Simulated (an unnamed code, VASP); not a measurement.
W: VASP beside the unnamed code

```xyz
2
Lattice="2.7566 0.0000 0.0000 -1.3783 2.3873 0.0000 0.0000 0.0000 4.9555" Properties=species:S:1:pos:R:3 pbc="T T T"
W     0.0000    1.5915    1.2389
W     1.3783    0.7958    3.7166
```

Alike in both runs: task single point; functional r2SCAN; k mesh 15 × 15 × 7; occupations fermi-dirac, width 0.1 eV; no spin polarisation.

|  | VASP | unnamed code |
| --- | --- | --- |
| version | VASP 6.6.1 | unnamed code |
| potentials or method | VASP PAW PBE potentials, release 64 (W_sv) | plane waves (500 eV) with PAW, scalar-relativistic |
| plane-wave cutoff (eV) | 520 | 500 |
| valence electrons in the cell | 28 | 28 |

|  | VASP | unnamed code | unnamed code less VASP |
| --- | --- | --- | --- |
| pressure (GPa) | 1.2 | 0.1 | -1.14 |
| traceless stress, the component that is largest in VASP (GPa) | -0.24 | -0.19 | +0.048 |

VASP's potentials were made for PBE, not for r2SCAN.

Spin-orbit coupling is off throughout.

Run times:

|  | VASP | unnamed code |
| --- | --- | --- |
| wall time | not given | 9.7 s |
| run on | 1 core | 1 thread |
| processor | Intel Xeon Platinum 8488C (Sapphire Rapids) | Intel Xeon Platinum 8259CL (Skylake/Cascade Lake) |
| launch command | `mpirun -np 1 vasp_std > vasp.out` | `dft run input.yaml --threads 1 --pin off --max-ram 3584MiB --backend cpu --events-out ev --progress --plain --runs-dir out` |

Each run was timed once on a shared host, so it is rough. A time includes anything else that the run computed. The unnamed code was a development build.
